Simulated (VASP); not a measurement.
# NaCmO2 (R-3m) in VASP: single point with PBE

Aim: the single point of NaCmO2 with PBE.

Everything below comes from runs of VASP 6.6.1. Logs are shortened: lines on timing, memory, paths and dates and some standing lists are left out, and cuts for length are marked.

## (1) The cell of the first run

Symmetry: R-3m, No. 166, trigonal system. Conventional cell: a = 3.658 Å, b = 3.658 Å, c = 19.919 Å, α = 90.00°, β = 90.00°, γ = 120.00°. Na (site symmetry -3m) has 6 O at 2.90 Å and 6 Na at 3.66 Å and 6 Cm at 3.93 Å within 4.0 Å. Cm (site symmetry -3m) has 6 O at 2.49 Å within 3.3 Å. Within 3.4 Å of O (site symmetry 3m) lie 3 Cm at 2.49 Å and 3 Na at 2.90 Å and 3 O at 3.39 Å.

## (2) Single point, PBE, collinear spin

The input, INCAR:

```
SYSTEM = NaCmO2
PREC = Accurate
ENCUT = 520
EDIFF = 1E-6
ISMEAR = 0
SIGMA = 0.05
LREAL = .FALSE.
LASPH = .TRUE.
NELM = 150
ALGO = Normal
ISIF = 2
LWAVE = .FALSE.
LCHARG = .FALSE.
ISPIN = 2
MAGMOM = 0 7 0 0
LORBIT = 11
LMAXMIX = 6
GGA = PE
NBANDS = 30
```

The input, KPOINTS:

```
regular mesh
0
G
  6 6 6
  0 0 0
```

The input, POSCAR:

```
NaCmO2
1.0
    1.8288886223      1.0559093383      6.6395635987
   -1.8288886223      1.0559093383      6.6395635987
    0.0000000000     -2.1118186768      6.6395635987
Na Cm O
1 1 2
Direct
    0.5000000000      0.5000000000      0.5000000000
    0.0000000000      0.0000000000      0.0000000000
    0.2667000000      0.2667000000      0.2667000000
    0.7333000000      0.7333000000      0.7333000000
```

Potentials or basis: VASP PAW PBE potentials, release 64 (Na_pv, Cm, O).

Run with:

```console
$ cat potpaw_PBE.64/Na_pv/POTCAR potpaw_PBE.64/Cm/POTCAR potpaw_PBE.64/O/POTCAR > POTCAR
$ mpirun -np 1 vasp_std > vasp.out
```

OUTCAR:

```text
SYSTEM = NaCmO2
   PREC = Accurate
   ENCUT = 520
   EDIFF = 1E-6
   ISMEAR = 0
   LREAL = .FALSE.
   LASPH = .TRUE.
   NELM = 150
   ISIF = 2
   ISPIN = 2
   LORBIT = 11
   GGA = PE

 ion  position               nearest neighbor table
   1  0.500  0.500  0.500-
   2  0.000  0.000  0.000-   4 2.49   3 2.49   4 2.49   4 2.49   3 2.49   3 2.49
   3  0.267  0.267  0.267-   2 2.49   2 2.49   2 2.49
   4  0.733  0.733  0.733-   2 2.49   2 2.49   2 2.49

  LATTYP: Found a trigonal (rhomboedric) cell.
 ALAT       =     6.9673225061
 COS(alpha) =     0.8621925539

  Lattice vectors:

 A1 = (   1.8288886223,   1.0559093383,   6.6395635987)
 A2 = (  -1.8288886223,   1.0559093383,   6.6395635987)
 A3 = (   0.0000000000,  -2.1118186768,   6.6395635987)

Analysis of symmetry for initial positions (statically):
=====================================================================
 Subroutine PRICEL returns:
 Original cell was already a primitive cell.

 Routine SETGRP: Setting up the symmetry group for a
 trigonal (rhombohedral) supercell.

 Subroutine GETGRP returns: Found 12 space group operations
 (whereof 12 operations were pure point group operations)
 out of a pool of 12 trial point group operations.

The static configuration has the point symmetry D_3d.

Analysis of symmetry for dynamics (positions and initial velocities):
=====================================================================
 Subroutine PRICEL returns:
 Original cell was already a primitive cell.

 Routine SETGRP: Setting up the symmetry group for a
 trigonal (rhombohedral) supercell.

 Subroutine GETGRP returns: Found 12 space group operations
 (whereof 12 operations were pure point group operations)
 out of a pool of 12 trial point group operations.

The dynamic configuration has the point symmetry D_3d.

Analysis of structural, dynamic, and magnetic symmetry:
=====================================================================
 Subroutine PRICEL returns:
 Original cell was already a primitive cell.

 Routine SETGRP: Setting up the symmetry group for a
 trigonal (rhombohedral) supercell.

 Subroutine GETGRP returns: Found 12 space group operations
 (whereof 12 operations were pure point group operations)
 out of a pool of 12 trial point group operations.

The overall configuration has the point symmetry D_3d.

 Subroutine INISYM returns: Found 12 space group operations
 (whereof 12 operations are pure point group operations),
 and found     1 'primitive' translations

----------------------------------------------------------------------------------------

                                     Primitive cell

  volume of cell :      76.9316

  direct lattice vectors                    reciprocal lattice vectors
     1.828888622  1.055909338  6.639563599     0.273390076  0.157841834  0.050204103
    -1.828888622  1.055909338  6.639563599    -0.273390076  0.157841834  0.050204103
     0.000000000 -2.111818677  6.639563599     0.000000000 -0.315683668  0.050204103

  length of vectors
     6.967322506  6.967322506  6.967322506     0.319650794  0.319650794  0.319650794

  position of ions in fractional coordinates (direct lattice)
     0.500000000  0.500000000  0.500000000
     0.000000000  0.000000000  0.000000000
     0.266700000  0.266700000  0.266700000
     0.733300000  0.733300000  0.733300000

  ion indices of the primitive-cell ions
   primitive index   ion index
                 1           1
                 2           2
                 3           3
                 4           4

----------------------------------------------------------------------------------------

 KPOINTS: regular mesh

Automatic generation of k-mesh.
 Grid dimensions read from file:
 generate k-points for:    6    6    6

 Generating k-lattice:

  Cartesian coordinates                     Fractional coordinates (reciprocal lattice)
     0.045565013  0.026306972  0.008367350     0.166666667  0.000000000  0.000000000
    -0.045565013  0.026306972  0.008367350     0.000000000  0.166666667  0.000000000
     0.000000000 -0.052613945  0.008367350     0.000000000  0.000000000  0.166666667

  Length of vectors
     0.053275132  0.053275132  0.053275132

  Shift w.r.t. Gamma in fractional coordinates (k-lattice)
     0.000000000  0.000000000  0.000000000

 Subroutine IBZKPT returns following result:
 ===========================================

 Found     32 irreducible k-points:

 Following reciprocal coordinates:
            Coordinates               Weight
  0.000000  0.000000  0.000000      1.000000
  0.166667 -0.000000  0.000000      6.000000
  0.333333 -0.000000 -0.000000      6.000000
  0.500000 -0.000000  0.000000      3.000000
  0.166667  0.166667  0.000000      6.000000
  0.333333  0.166667  0.000000     12.000000
[... 16 lines left out ...]
  0.500000  0.500000  0.166667      6.000000
 -0.333333  0.500000  0.166667     12.000000
 [... further k-points ...]
   k-points           NKPTS =     32   k-points in BZ     NKDIM =     32   number of bands    NBANDS=     30
   number of dos      NEDOS =    301   number of ions     NIONS =      4
   total plane-waves  NPLWV = 157464
   dimension x,y,z NGX =    54 NGY =   54 NGZ =   54
   dimension x,y,z NGXF=   108 NGYF=  108 NGZF=  108
   ions per type =               1   1   2
   NGX,Y,Z   is equivalent  to a cutoff of  12.88, 12.88, 12.88 a.u.
   NGXF,Y,Z  is equivalent  to a cutoff of  25.77, 25.77, 25.77 a.u.
 SYSTEM =  NaCmO2
   PREC   = accura    normal or accurate (medium, high low for compatibility)
   ISTART =      0    job   : 0-new  1-cont  2-samecut
   ICHARG =      2    charge: 1-file 2-atom 10-const
   ISPIN  =      2    spin polarized calculation?
   LNONCOLLINEAR =      F non collinear calculations
   LSORBIT =      F    spin-orbit coupling
   LASPH  =      T    aspherical Exc in radial PAW
   ENCUT  =  520.0 eV  38.22 Ry    6.18 a.u.  12.95 12.95 12.95*2*pi/ulx,y,z
   NELM   =    150;   NELMIN=  2; NELMDL= -5     # of ELM steps
   EDIFF  = 0.1E-05   stopping-criterion for ELM
   LREAL  =      F    real-space projection
   EDIFFG = 0.1E-04   stopping-criterion for IOM
   NSW    =      0    number of steps for IOM
   IBRION =     -1    ionic relax: 0-MD 1-quasi-New 2-CG
   NFREE  =      0    steps in history (QN), initial steepest desc. (CG)
   ISIF   =      2    stress and relaxation
   ISYM   =      2    0-nonsym 1-usesym 2-fastsym
   POTIM  = 0.5000    time-step for ionic-motion
   TEBEG  =    0.0;   TEEND  =   0.0 temperature during run
   PSTRESS=    0.0 pullay stress
   NELECT =      37.0000    total number of electrons
   NUPDOWN=      -1.0000    fix difference up-down
   EMIN   =  10.00;   EMAX   =-10.00  energy-range for DOS
[... 5 lines left out ...]
     AMIX     =   0.40;   BMIX     =  1.00
     AMIX_MAG =   1.60;   BMIX_MAG =  1.00
  volume/ion in A,a.u.               =      19.23       129.79
  Fermi-wavevector in a.u.,A,eV,Ry     =   1.282647  2.423852 22.384081  1.645184
  Thomas-Fermi vector in A             =   2.414946
   LORBIT       =     11    0 simple, 1 ext, 2 COOP (PROOUT), +10 PAW based schemes
   GGA     = PE    functional components
   LHFCALC =     F    Hartree Fock is set to
   AEXX    =    0.0000 exact exchange contribution
   IVDW    =     0    specifies the selected vdW correction
   LEPSILON=     F    determine dielectric tensor
   LRPA    =     F    only Hartree local field effects (RPA)
 spin polarized calculation
 Gauss-broadening in eV      SIGMA  =   0.05
  energy-cutoff  :      520.00
  volume of cell :       76.93
 maximum number of plane-waves:      2089
 NGX is ok and might be reduce to    54
   NGX = 25   NGY = 25   NGZ = 25

 number of electron      37.0000006 magnetization       7.0000000

 Free energy of the ion-electron system (eV)
  ---------------------------------------------------
  ext. energy  EPLUGINS =         0.00000000
  ---------------------------------------------------
  free energy    TOTEN  =       -38.35800989 eV

  energy without entropy =      -38.35800989  energy(sigma->0) =      -38.35800989

 E-fermi :   4.1315     XC(G=0):  -9.1065

 val. band max:        3.7819593347   @ k =   0.0000   0.0000   0.0000
 cond. band min:       4.4451320308   @ k =   0.0000   0.0000   0.0000
 fundamental gap:      0.6631726961
 Fermi energy:         4.1314504969

 spin component 1

 k-point     1 :       0.0000    0.0000    0.0000
  band No.  band energies     occupation
      1     -46.9726      1.00000
      2     -20.2998      1.00000
      3     -20.2998      1.00000
      4     -20.2581      1.00000
      5     -17.2486      1.00000
      6     -16.5023      1.00000
[... 22 lines left out ...]
     29      11.3778      0.00000
     30      11.3778      0.00000

 k-point     2 :       0.1667   -0.0000    0.0000
  band No.  band energies     occupation
      1     -46.9660      1.00000
      2     -20.3079      1.00000
      3     -20.3017      1.00000
      4     -20.2563      1.00000
      5     -17.1608      1.00000
      6     -16.8235      1.00000
[... 22 lines left out ...]
     29      11.6196      0.00000
     30      12.0799      0.00000

 k-point     3 :       0.3333   -0.0000   -0.0000
  band No.  band energies     occupation
      1     -46.9528      1.00000
      2     -20.3238      1.00000
      3     -20.3055      1.00000
      4     -20.2527      1.00000
      5     -17.3725      1.00000
      6     -16.9403      1.00000
[... 682 lines left out ...]
     29      12.1224      0.00000
     30      12.1702      0.00000

 k-point    24 :      -0.3333    0.5000    0.1667
  band No.  band energies     occupation
      1     -46.9461      1.00000
      2     -20.3278      1.00000
      3     -20.3115      1.00000
      4     -20.2512      1.00000
      5     -17.4600      1.00000
      6     -16.8971      1.00000
[... 22 lines left out ...]
     29      11.7793      0.00000
     30      12.7370      0.00000

 [... further k-points ...]

 spin component 2

 k-point     1 :       0.0000    0.0000    0.0000
  band No.  band energies     occupation
      1     -43.2429      1.00000
      2     -20.2982      1.00000
      3     -20.2982      1.00000
      4     -20.2568      1.00000
      5     -15.1316      1.00000
      6     -13.7662      1.00000
[... 22 lines left out ...]
     29      12.5840      0.00000
     30      12.5840      0.00000

 k-point     2 :       0.1667   -0.0000    0.0000
  band No.  band energies     occupation
      1     -43.2343      1.00000
      2     -20.3062      1.00000
      3     -20.3000      1.00000
      4     -20.2552      1.00000
      5     -14.9834      1.00000
      6     -14.4591      1.00000
[... 22 lines left out ...]
     29      12.8661      0.00000
     30      13.0942      0.00000

 k-point     3 :       0.3333   -0.0000   -0.0000
  band No.  band energies     occupation
      1     -43.2169      1.00000
      2     -20.3222      1.00000
      3     -20.3038      1.00000
      4     -20.2518      1.00000
      5     -15.2595      1.00000
      6     -14.5084      1.00000
[... 682 lines left out ...]
     29      12.9755      0.00000
     30      13.4834      0.00000

 k-point    24 :      -0.3333    0.5000    0.1667
  band No.  band energies     occupation
      1     -43.2082      1.00000
      2     -20.3261      1.00000
      3     -20.3098      1.00000
      4     -20.2503      1.00000
      5     -15.3479      1.00000
      6     -14.4851      1.00000
[... 22 lines left out ...]
     29      12.7367      0.00000
     30      13.1672      0.00000

 [... further k-points ...]

------------------------ aborting loop because EDIFF is reached ----------------------------------------

  FORCE on cell =-STRESS in cart. coord.  units (eV):
  Direction    XX          YY          ZZ          XY          YZ          ZX
  --------------------------------------------------------------------------------------
  -------------------------------------------------------------------------------------
  Total       -4.1494436     -4.1494436     -7.2600523      0.0000000      0.0000000      0.0000000
  in kB      -86.4163201    -86.4163201   -151.1978635      0.0000000      0.0000000      0.0000000
  external PRESSURE =    -108.0101679 kB  Pullay stress =       0.0000000 kB

 VOLUME and BASIS-vectors are now :
 -----------------------------------------------------------------------------
  energy-cutoff  :      520.00
  volume of cell :       76.93
      direct lattice vectors                 reciprocal lattice vectors
     1.828888622  1.055909338  6.639563599     0.273390076  0.157841834  0.050204103
    -1.828888622  1.055909338  6.639563599    -0.273390076  0.157841834  0.050204103
     0.000000000 -2.111818677  6.639563599     0.000000000 -0.315683668  0.050204103

 POSITION                                       TOTAL-FORCE (eV/Angst)
 -----------------------------------------------------------------------------------
      0.00000     -0.00000      9.95935        -0.000000      0.000000      0.000000
      0.00000      0.00000      0.00000         0.000000      0.000000      0.000000
      0.00000     -0.00000      5.31231         0.000000     -0.000000      0.744362
      0.00000     -0.00000     14.60638         0.000000      0.000000     -0.744362
 -----------------------------------------------------------------------------------
    total drift:                                0.000000      0.000000      0.000000

  FREE ENERGIE OF THE ION-ELECTRON SYSTEM (eV)
  ---------------------------------------------------
  free  energy   TOTEN  =       -38.3580098897 eV

  energy  without entropy=      -38.3580098897  energy(sigma->0) =      -38.35800989

 total charge

# of ion       s       p       d       f       tot
--------------------------------------------------
    1        0.032   5.963   0.000   0.000   5.995
    2        2.137   6.291   0.590   7.074  16.091
    3        1.557   3.356   0.000   0.000   4.914
    4        1.557   3.356   0.000   0.000   4.914
--------------------------------------------------
tot          5.283  18.967   0.590   7.074  31.913

 magnetization (x)

# of ion       s       p       d       f       tot
--------------------------------------------------
    1        0.001   0.000   0.000   0.000   0.002
    2        0.020  -0.108   0.086   6.722   6.720
    3        0.000  -0.004   0.000   0.000  -0.003
    4        0.000  -0.004   0.000   0.000  -0.003
--------------------------------------------------
tot          0.022  -0.115   0.086   6.722   6.715
```

Wall time 16 min (1 thread of Intel Xeon Platinum 8375C at 2.90GHz (Ice Lake), shared host); peak memory 0.61 GiB.

What came out:

```
Free energy                                           : -38.3580 eV
Pressure                                              : -10.8 GPa
Largest force                                         : 0.744 eV/Å
Band gap on the k mesh                                : 0.66 eV
Net moment                                            : 7.00 μB per cell
Site moments                                          : Na +0.00; Cm +6.72; O -0.00 μB
Valence electrons inside the program's atomic spheres : Na 6.00; Cm 16.09; O 4.91
```

Forces on the atoms (eV/Å):
```
Na   0.000  0.000  0.000
Cm   0.000  0.000  0.000
O    0.000  0.000  0.744
O    0.000  0.000 -0.744
```

Stress tensor (GPa, compression positive):
```
 -8.64   0.00   0.00
  0.00  -8.64   0.00
  0.00   0.00 -15.12
```

Caveat: the magnetic or orbital state may not be the lowest; the stress differs along the axes, from -15 to -9 GPa; spin-orbit coupling is left out, which moves the levels of the heavy elements.
